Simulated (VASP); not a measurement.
ZnO: single point with PBE

The system is ZnO.

```
CELL_PARAMETERS angstrom
5.38127 0.00000 0.00000
0.00000 5.38127 0.00000
0.00000 0.00000 8.07190
ATOMIC_POSITIONS crystal
Zn 0.99229 0.98662 0.99611
Zn 0.00392 0.00278 0.33446
Zn 0.99782 0.99832 0.67096
Zn 0.99109 0.49884 0.99812
Zn 0.00240 0.50259 0.33368
Zn 0.00468 0.50527 0.67212
Zn 0.49297 0.00354 0.00323
Zn 0.50260 0.99972 0.32679
Zn 0.50012 0.00505 0.66938
Zn 0.49284 0.49488 0.00341
Zn 0.51137 0.49107 0.33118
Zn 0.50193 0.49293 0.66527
O 0.21509 0.26807 0.16370
O 0.28529 0.26696 0.49741
O 0.27958 0.26587 0.83299
O 0.25591 0.77049 0.15930
O 0.22589 0.76729 0.49379
O 0.23766 0.77132 0.82622
O 0.72142 0.24018 0.13976
O 0.78221 0.20806 0.47325
O 0.77905 0.24330 0.81122
O 0.74926 0.73086 0.18154
O 0.72804 0.71580 0.51648
O 0.74207 0.74835 0.85190
```

```
Program             : VASP 6.6.1
Task                : single point
Functional          : PBE
Potentials or basis : VASP PAW PBE potentials, release 64 (Zn, O)
Cutoff              : 520 eV
k mesh              : 4 × 4 × 2
Occupations         : fermi-dirac, width 0.02 eV
Spin                : no spin polarisation
```

* Pressure: 2.6 GPa
* Largest force: 1.339 eV/Å
* Band gap on the k mesh: 0.05 eV

Forces on the atoms (eV/Å):
```
Zn   0.021  0.182  0.329
Zn   0.539 -0.403 -0.340
Zn   0.090 -0.071 -0.469
Zn  -0.040 -0.300  0.230
Zn   0.282  0.130  0.225
Zn   0.029  0.085 -0.286
Zn  -0.221 -0.349 -0.261
Zn  -0.006 -0.282  0.378
Zn  -0.124 -0.316 -0.234
Zn  -0.133  0.332 -0.093
Zn  -0.106  0.157  0.249
Zn  -0.024  0.245  0.053
O   -0.757  0.448  0.300
O    0.753  0.378  0.156
O    0.673  0.455  0.244
O    0.348  0.413 -0.383
O   -0.644  0.336 -0.340
O   -0.291  0.108 -0.405
O   -0.855 -0.396 -0.610
O    0.220 -0.107 -0.506
O    0.671  0.111 -0.949
O    0.525 -0.209  0.974
O   -0.575 -0.767  0.935
O   -0.375 -0.180  0.804
```

Stress tensor (GPa, compression positive):
```
 2.97 -0.15 -0.22
-0.15  1.51  0.23
-0.22  0.23  3.20
```

Levels at points of the mesh, in eV from the valence-band top:
```tsv
k point	band 106	band 107	band 108	band 109	band 110	band 111
(0.00, 0.00, 0.00)	-0.08	-0.05	0.00	0.05	3.16	3.45
(0.50, 0.00, 0.00)	-0.17	-0.16	-0.06	2.44	2.52	4.44
(0.00, 0.50, 0.00)	-0.23	-0.15	-0.03	2.47	2.50	4.40
(0.50, 0.50, 0.00)	-0.36	-0.29	-0.23	4.16	4.19	4.27
(0.00, 0.00, 0.50)	-0.10	-0.04	-0.02	1.42	1.50	3.04
(0.50, 0.00, 0.50)	-0.45	-0.39	-0.09	3.50	3.52	3.56
(0.00, 0.50, 0.50)	-0.44	-0.22	-0.15	3.52	3.55	3.59
(0.50, 0.50, 0.50)	-0.81	-0.73	-0.70	4.35	4.40	4.50
```

Run time: 11 min on 1 thread of Intel(R) Xeon(R) Platinum 8559C (Emerald Rapids) (shared host), peak memory 0.52 GiB.

Caveat: the atoms stand as in a frame of molecular dynamics; forces of over 1 eV/Å act on the atoms, so gaps and moduli don't describe the material at rest.
